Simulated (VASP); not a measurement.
**RbCl: relaxation of cell and atoms with LDA**

Crystal: RbCl.

```xyz
2
Lattice="0.0000 3.2740 3.2740 3.2740 0.0000 3.2740 3.2740 3.2740 0.0000" Properties=species:S:1:pos:R:3 pbc="T T T"
Rb    0.0000    0.0000    0.0000
Cl    3.2740    3.2740    3.2740
```

| Property | Result |
| --- | --- |
| Program | VASP 6.6.1 |
| Task | relaxation of cell and atoms |
| Functional | LDA |
| Potentials or basis | VASP PAW LDA potentials, release 64 (Rb_sv, Cl) |
| Cutoff | 500 eV |
| k mesh | 6 × 6 × 6 |
| Occupations | gaussian, width 0.02 eV |
| Spin | no spin polarisation |
| Dipole correction | no |
| Further INCAR settings | ALGO = Normal; EDIFF = 1e-07; IBRION = 2; EDIFFG = -0.005; NSW = 100; ISIF = 3 |

- Relaxed volume: 32.50 Å³/atom
- Relaxed cell: a = 4.513 Å, b = 4.513 Å, c = 4.513 Å, α = 60.00°, β = 60.00°, γ = 60.00°
- Space group after relaxing (to 0.1 Å): Fm-3m (No. 225)
- Energy gained by relaxing: 12.2 meV/atom
- Ionic steps: 4
- Pressure after relaxing: 0.0 GPa
- Band gap on the k mesh: 4.85 eV

The path:
| step | energy change (eV) | largest force (eV/Å) | pressure (GPa) | volume (Å³) |
| --- | --- | --- | --- | --- |
| 1 | 0.0000 | 0.0000 | -1.39 | 70.19 |
| 2 | -0.0198 | 0.0000 | -0.66 | 67.14 |
| 3 | -0.0244 | 0.0000 | -0.04 | 65.12 |
| 4 | -0.0244 | 0.0000 | 0.00 | 64.99 |

Final structure:
```
Rb Cl
1.0
     0.00000    3.19115    3.19115
     3.19115    0.00000    3.19115
     3.19115    3.19115    0.00000
Rb Cl
1 1
Direct
  0.00000 0.00000 0.00000
  0.50000 0.50000 0.50000
```

Levels at points of the mesh, in eV from the valence-band top:
| k point | band 4 | band 5 | band 6 | band 7 | band 8 | band 9 | band 10 | band 11 | band 12 |
| --- | --- | --- | --- | --- | --- | --- | --- | --- | --- |
| (0.00, 0.00, 0.00) | -7.70 | -7.70 | 0.00 | 0.00 | 0.00 | 4.85 | 7.75 | 7.75 | 7.75 |
| (0.50, 0.00, 0.00) | -7.71 | -7.64 | -1.09 | -0.45 | -0.45 | 7.65 | 7.96 | 10.24 | 10.24 |
| (0.50, 0.50, 0.00) | -7.85 | -7.85 | -0.32 | -0.09 | -0.09 | 5.75 | 8.14 | 9.79 | 10.11 |

Wall time 92 s on 1 thread of Intel Xeon 8259CL, on a shared host, peak memory 0.15 GiB.

LDA usually gives volumes a few per cent too small. Zero-point motion and thermal expansion aren't in these numbers.
